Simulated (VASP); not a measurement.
Wanted: the native input for a VASP 6.6.1 run.

| Item | Value |
| --- | --- |
| Task | single point |
| Functional | PBE |
| Potentials or basis | VASP PAW PBE potentials, release 64 (Ta_pv, N) |
| Cutoff | 520 eV |
| k mesh | 9 × 9 × 8 |
| Occupations | gaussian, width 0.15 eV |
| Spin | no spin polarisation |
| Dipole correction | no |
| Further INCAR settings | ALGO = Normal; EDIFF = 1e-06; NBANDS = 50 |

The structure of Ta2N lies in POSCAR:

```
Ta2N
1.0
    5.4639445277      0.0000000000      0.0000000000
   -2.7319722638      4.7319147659      0.0000000000
    0.0000000000      0.0000000000      4.6875180103
Ta N
6 3
Direct
    0.7141172560      0.7141172560      0.7528547364
    0.0000000000      0.2858827440      0.7528547364
    0.2858827440      0.0000000000      0.7528547364
    0.2858827440      0.2858827440      0.2471452636
    0.0000000000      0.7141172560      0.2471452636
    0.7141172560      0.0000000000      0.2471452636
    0.6666666667      0.3333333333      0.5000000000
    0.3333333333      0.6666666667      0.5000000000
    0.0000000000      0.0000000000      0.0000000000
```

This cell differs from its parent crystal: atoms shifted along a free coordinate, c/a of the conventional cell at fixed volume 0.8579.

One way to write it, as run:

INCAR

```
SYSTEM = Ta2N
  PREC = Accurate
  ENCUT = 520
  EDIFF = 1E-6
  ISMEAR = 0
  SIGMA = 0.15
  LREAL = .False.
  LASPH = .True.
  NELM = 60
  ALGO = Normal
  ISIF = 2
  LWAVE = .False.
  LCHARG = .False.
  GGA = PE
  NBANDS = 50
```

KPOINTS

```
Automatic mesh
0
Gamma
  9 9 8
  0 0 0
```

Potentials or basis: VASP PAW PBE potentials, release 64 (Ta_pv, N).

Command:

```console
$ cat potpaw_PBE.64/Ta_pv/POTCAR potpaw_PBE.64/N/POTCAR > POTCAR
$ mpirun -np 1 vasp_std > vasp.out
```

It gave:

The pressure is 25.1 GPa, the largest force is 8.598 eV/Å and the band gap on the k mesh is zero (an odd number of electrons rules out a gap without spin polarisation).

Caveat: the stress differs along the axes, from 20 to 36 GPa; spin-orbit coupling is left out, which moves the levels of the heavy elements; forces of over 1 eV/Å act on the atoms, so gaps and moduli don't describe the material at rest.

Wall time 11 min on 1 thread of Intel Xeon 8259CL, with other jobs on the host, peak memory 0.48 GiB.
